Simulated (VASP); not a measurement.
# Hg (P6/mmm) in VASP: single point with LDA

Aim: the single point of Hg with LDA.

All numbers are computed with VASP 6.6.1; they aren't measurements. Logs are shortened: lines on timing, memory, paths and dates and some standing lists are left out, and cuts for length are marked.

## Step 1: The cell of the first run

It takes space group P6/mmm (No. 191, hexagonal). Conventional cell: a = 5.467 Å, b = 5.467 Å, c = 3.185 Å, α = 90.00°, β = 90.00°, γ = 120.00°. Within 4.2 Å of Hg (site symmetry -6m2) lie 11 Hg at 3.16 to 3.54 Å. Within 4.2 Å of Hg (site symmetry 6/mmm) lie 14 Hg at 3.19 to 3.54 Å.

## Step 2: Single point, LDA

INCAR

```
  PREC = Accurate
  ENCUT = 500
  EDIFF = 1E-6
  ISMEAR = 1
  SIGMA = 0.05
  LREAL = F
  LASPH = T
  NELM = 120
  ALGO = Normal
  ISIF = 2
  LWAVE = F
  LCHARG = T
  LELF = T
  LVHAR = T
  NBANDS = 25
  GGA_COMPAT = F
```

KPOINTS

```
Automatic mesh
0
Gamma
  6 6 8
```

POSCAR

```
Hg
1.0
    5.4666960000      0.0000000000      0.0000000000
   -2.7333480000      4.7342980000      0.0000000000
    0.0000000000      0.0000000000      3.1852180000
Hg
3
Direct
    0.3333333333      0.6666666667      0.5000000000
    0.6666666667      0.3333333333      0.5000000000
    0.0000000000      0.0000000000      0.0000000000
```

Potentials or basis: VASP PAW LDA potentials, release 64 (Hg).

Started as:

```console
cat potpaw_LDA.64/Hg/POTCAR > POTCAR
mpirun -np 1 vasp_std > vasp.out
```

OUTCAR:

```text
PREC = Accurate
   ENCUT = 500
   EDIFF = 1E-6
   ISMEAR = 1
   LREAL = F
   LASPH = T
   NELM = 120
   ISIF = 2

 ion  position               nearest neighbor table
   1  0.333  0.667  0.500-   2 3.16   2 3.16   2 3.16   3 3.54   3 3.54   3 3.54   3 3.54   3 3.54
                             3 3.54
   2  0.667  0.333  0.500-   1 3.16   1 3.16   1 3.16   3 3.54   3 3.54   3 3.54   3 3.54   3 3.54
                             3 3.54
   3  0.000  0.000  0.000-   1 3.54   2 3.54   1 3.54   2 3.54   2 3.54   2 3.54   1 3.54   1 3.54
                             2 3.54   2 3.54   1 3.54   1 3.54

  LATTYP: Found a hexagonal cell.
 ALAT       =     5.4666960000
 C/A-ratio  =     0.5826587028

  Lattice vectors:

 A1 = (   5.4666960000,   0.0000000000,   0.0000000000)
 A2 = (  -2.7333480000,   4.7342980000,   0.0000000000)
 A3 = (   0.0000000000,   0.0000000000,   3.1852180000)

Analysis of symmetry for initial positions (statically):
=====================================================================
 Subroutine PRICEL returns:
 Original cell was already a primitive cell.

 Routine SETGRP: Setting up the symmetry group for a
 hexagonal supercell.

 Subroutine GETGRP returns: Found 24 space group operations
 (whereof 24 operations were pure point group operations)
 out of a pool of 24 trial point group operations.

The static configuration has the point symmetry D_6h.

Analysis of symmetry for dynamics (positions and initial velocities):
=====================================================================
 Subroutine PRICEL returns:
 Original cell was already a primitive cell.

 Routine SETGRP: Setting up the symmetry group for a
 hexagonal supercell.

 Subroutine GETGRP returns: Found 24 space group operations
 (whereof 24 operations were pure point group operations)
 out of a pool of 24 trial point group operations.

The dynamic configuration has the point symmetry D_6h.

 Subroutine INISYM returns: Found 24 space group operations
 (whereof 24 operations are pure point group operations),
 and found     1 'primitive' translations

----------------------------------------------------------------------------------------

                                     Primitive cell

  volume of cell :      82.4365

  direct lattice vectors                    reciprocal lattice vectors
     5.466696000  0.000000000  0.000000000     0.182925848  0.105612279  0.000000000
    -2.733348000  4.734298000  0.000000000     0.000000000  0.211224557  0.000000000
     0.000000000  0.000000000  3.185218000     0.000000000  0.000000000  0.313950254

  length of vectors
     5.466696000  5.466696337  3.185218000     0.211224570  0.211224557  0.313950254

  position of ions in fractional coordinates (direct lattice)
     0.333333333  0.666666667  0.500000000
     0.666666667  0.333333333  0.500000000
     0.000000000  0.000000000  0.000000000

  ion indices of the primitive-cell ions
   primitive index   ion index
                 1           1
                 2           2
                 3           3

----------------------------------------------------------------------------------------

 KPOINTS: Automatic mesh

Automatic generation of k-mesh.
 Grid dimensions read from file:
 generate k-points for:    6    6    8

 Generating k-lattice:

  Cartesian coordinates                     Fractional coordinates (reciprocal lattice)
     0.030487641  0.017602046  0.000000000     0.166666667  0.000000000  0.000000000
     0.000000000  0.035204093  0.000000000     0.000000000  0.166666667  0.000000000
     0.000000000  0.000000000  0.039243782     0.000000000  0.000000000  0.125000000

  Length of vectors
     0.035204095  0.035204093  0.039243782

  Shift w.r.t. Gamma in fractional coordinates (k-lattice)
     0.000000000  0.000000000  0.000000000

 Subroutine IBZKPT returns following result:
 ===========================================

 Found     35 irreducible k-points:

 Following reciprocal coordinates:
            Coordinates               Weight
  0.000000  0.000000  0.000000      1.000000
  0.166667  0.000000  0.000000      6.000000
  0.333333  0.000000  0.000000      6.000000
  0.500000  0.000000  0.000000      3.000000
  0.166667  0.166667  0.000000      6.000000
  0.333333  0.166667  0.000000     12.000000
[... 16 lines left out ...]
  0.166667  0.000000  0.375000     12.000000
  0.333333  0.000000  0.375000     12.000000
 [... further k-points ...]
   k-points           NKPTS =     35   k-points in BZ     NKDIM =     35   number of bands    NBANDS=     25
   number of dos      NEDOS =    301   number of ions     NIONS =      3
   total plane-waves  NPLWV =  38400
   dimension x,y,z NGX =    40 NGY =   40 NGZ =   24
   dimension x,y,z NGXF=    80 NGYF=   80 NGZF=   48
   ions per type =               3
   NGX,Y,Z   is equivalent  to a cutoff of  12.16, 12.16, 12.53 a.u.
   NGXF,Y,Z  is equivalent  to a cutoff of  24.33, 24.33, 25.05 a.u.
 SYSTEM =  unknown system
   PREC   = accura    normal or accurate (medium, high low for compatibility)
   ISTART =      0    job   : 0-new  1-cont  2-samecut
   ICHARG =      2    charge: 1-file 2-atom 10-const
   ISPIN  =      1    spin polarized calculation?
   LNONCOLLINEAR =      F non collinear calculations
   LSORBIT =      F    spin-orbit coupling
   LASPH  =      T    aspherical Exc in radial PAW
   ENCUT  =  500.0 eV  36.75 Ry    6.06 a.u.   9.97  9.97  5.81*2*pi/ulx,y,z
   NELM   =    120;   NELMIN=  2; NELMDL= -5     # of ELM steps
   EDIFF  = 0.1E-05   stopping-criterion for ELM
   LREAL  =      F    real-space projection
   EDIFFG = 0.1E-04   stopping-criterion for IOM
   NSW    =      0    number of steps for IOM
   IBRION =     -1    ionic relax: 0-MD 1-quasi-New 2-CG
   NFREE  =      0    steps in history (QN), initial steepest desc. (CG)
   ISIF   =      2    stress and relaxation
   ISYM   =      2    0-nonsym 1-usesym 2-fastsym
   POTIM  = 0.5000    time-step for ionic-motion
   TEBEG  =    0.0;   TEEND  =   0.0 temperature during run
   PSTRESS=    0.0 pullay stress
   NELECT =      36.0000    total number of electrons
   NUPDOWN=      -1.0000    fix difference up-down
   EMIN   =  10.00;   EMAX   =-10.00  energy-range for DOS
   EFERMI =   0.00;   METHOD = LEGACY
   ISMEAR =     1;   SIGMA  =   0.05  broadening in eV -4-tet -1-fermi 0-gaus
   EFERMI_NEDOS =   21; number of points for ismear=-14 and -15
   IALGO  =     38    algorithm
   IMIX   =      4    mixing-type and parameters
     AMIX     =   0.40;   BMIX     =  1.00
     AMIX_MAG =   1.60;   BMIX_MAG =  1.00
  volume/ion in A,a.u.               =      27.48       185.44
  Fermi-wavevector in a.u.,A,eV,Ry     =   1.242041  2.347116 20.989228  1.542665
  Thomas-Fermi vector in A             =   2.376412
   LORBIT       =      0    0 simple, 1 ext, 2 COOP (PROOUT), +10 PAW based schemes
   GGA     = CA    functional components
   LHFCALC =     F    Hartree Fock is set to
   AEXX    =    0.0000 exact exchange contribution
   IVDW    =     0    specifies the selected vdW correction
   LEPSILON=     F    determine dielectric tensor
   LRPA    =     F    only Hartree local field effects (RPA)
 non-spin polarized calculation
 Methfessel and Paxton  Order N= 1 SIGMA  =   0.05
  energy-cutoff  :      500.00
  volume of cell :       82.44
 maximum number of plane-waves:      2106
 NGX is ok and might be reduce to    40

 number of electron      36.0000005 magnetization

 Free energy of the ion-electron system (eV)
  ---------------------------------------------------
  ext. energy  EPLUGINS =         0.00000000
  ---------------------------------------------------
  free energy    TOTEN  =        -2.59973112 eV

  energy without entropy =       -2.59924127  energy(sigma->0) =       -2.59956783

 E-fermi :   1.1821     XC(G=0): -10.3895

 val. band max:        1.1778231605   @ k =   0.3333   0.0000   0.1250
 cond. band min:       1.3379410001   @ k =   0.1667   0.0000   0.3750
 fundamental gap:      0.1601178396
 Fermi energy:         1.1821386016

 k-point     1 :       0.0000    0.0000    0.0000
  band No.  band energies     occupation
      1      -6.5963      2.00000
      2      -5.9908      2.00000
      3      -5.6141      2.00000
      4      -5.3947      2.00000
      5      -5.2260      2.00000
      6      -5.2260      2.00000
[... 17 lines left out ...]
     24      14.2662      0.00000
     25      14.9026      0.00000

 k-point     2 :       0.1667    0.0000    0.0000
  band No.  band energies     occupation
      1      -6.3914      2.00000
      2      -5.9586      2.00000
      3      -5.6452      2.00000
      4      -5.4942      2.00000
      5      -5.3642      2.00000
      6      -5.3541      2.00000
[... 17 lines left out ...]
     24      12.9426      0.00000
     25      13.6767      0.00000

 k-point     3 :       0.3333    0.0000    0.0000
  band No.  band energies     occupation
      1      -5.9312      2.00000
      2      -5.8711      2.00000
      3      -5.7535      2.00000
      4      -5.6727      2.00000
      5      -5.4755      2.00000
      6      -5.3816      2.00000
[... 17 lines left out ...]
     24      10.8118      0.00000
     25      11.3418      0.00000

 k-point     4 :       0.5000    0.0000    0.0000
  band No.  band energies     occupation
      1      -5.9145      2.00000
      2      -5.8173      2.00000
      3      -5.7686      2.00000
      4      -5.5806      2.00000
      5      -5.5080      2.00000
      6      -5.2793      2.00000
[... 17 lines left out ...]
     24       9.8724      0.00000
     25      12.1356      0.00000
[... 477 lines left out ...]
 k-point    22 :       0.0000    0.0000    0.3750
  band No.  band energies     occupation
      1      -5.6710      2.00000
      2      -5.6710      2.00000
      3      -5.5310      2.00000
      4      -5.4757      2.00000
      5      -5.4757      2.00000
      6      -5.1260      2.00000
[... 17 lines left out ...]
     24       7.0606      0.00000
     25       7.0994      0.00000

 k-point    23 :       0.1667    0.0000    0.3750
  band No.  band energies     occupation
      1      -5.7234      2.00000
      2      -5.6493      2.00000
      3      -5.6037      2.00000
      4      -5.4878      2.00000
      5      -5.2967      2.00000
      6      -5.1335      2.00000
[... 17 lines left out ...]
     24       6.7070      0.00000
     25       7.6571      0.00000

 k-point    24 :       0.3333    0.0000    0.3750
  band No.  band energies     occupation
      1      -5.7303      2.00000
      2      -5.6010      2.00000
      3      -5.5584      2.00000
      4      -5.5044      2.00000
      5      -5.3814      2.00000
      6      -5.1786      2.00000
[... 17 lines left out ...]
     24       7.4280      0.00000
     25      10.1301      0.00000

 [... further k-points ...]

------------------------ aborting loop because EDIFF is reached ----------------------------------------

  FORCE on cell =-STRESS in cart. coord.  units (eV):
  Direction    XX          YY          ZZ          XY          YZ          ZX
  --------------------------------------------------------------------------------------
  -------------------------------------------------------------------------------------
  Total       -2.3914203     -2.3914207     -2.5878183      0.0000000     -0.0000000      0.0000000
  in kB      -46.4779336    -46.4779413    -50.2949851      0.0000000     -0.0000000      0.0000000
  external PRESSURE =     -47.7502867 kB  Pullay stress =       0.0000000 kB

 VOLUME and BASIS-vectors are now :
 -----------------------------------------------------------------------------
  energy-cutoff  :      500.00
  volume of cell :       82.44
      direct lattice vectors                 reciprocal lattice vectors
     5.466696000  0.000000000  0.000000000     0.182925848  0.105612279  0.000000000
    -2.733348000  4.734298000  0.000000000     0.000000000  0.211224557  0.000000000
     0.000000000  0.000000000  3.185218000     0.000000000  0.000000000  0.313950254

 POSITION                                       TOTAL-FORCE (eV/Angst)
 -----------------------------------------------------------------------------------
     -0.00000      3.15620      1.59261        -0.000000      0.000000      0.000000
      2.73335      1.57810      1.59261         0.000000     -0.000000      0.000000
      0.00000      0.00000      0.00000        -0.000000     -0.000000      0.000000
 -----------------------------------------------------------------------------------
    total drift:                                0.000000     -0.000000      0.000000

  FREE ENERGIE OF THE ION-ELECTRON SYSTEM (eV)
  ---------------------------------------------------
  free  energy   TOTEN  =        -2.5997311186 eV

  energy  without entropy=       -2.5992412670  energy(sigma->0) =       -2.59956783
```

It took 50 s on 1 thread of Intel Xeon 8481C, shared host; peak memory 0.18 GiB.

What came out:

```yaml
Free_energy: -2.5997 eV
Pressure: -4.8 GPa
Band_gap_on_the_k_mesh: zero (bands 18 and 19 overlap by 3.01 eV)
```

Stress tensor (GPa, compression positive):
```
-4.65  0.00  0.00
 0.00 -4.65  0.00
 0.00  0.00 -5.03
```

Levels at points of the mesh, in eV from the Fermi level:
```
           k point  band 16  band 17  band 18  band 19  band 20  band 21
(0.00, 0.00, 0.00)    -5.45    -1.24    -0.92     1.96     1.96     2.03
(0.50, 0.00, 0.00)    -5.18    -5.03    -1.65    -0.77     5.80     5.80
(0.00, 0.00, 0.50)    -2.95    -2.41     2.24     3.13     3.39     3.73
(0.50, 0.00, 0.50)    -1.47    -1.44    -0.81    -0.07     2.17     2.61
```

Caveat: the cell stands under tension; spin-orbit coupling is left out, which moves the levels of the heavy elements.

The gap in the log of VASP goes by the Fermi energy; the results here count the filled bands.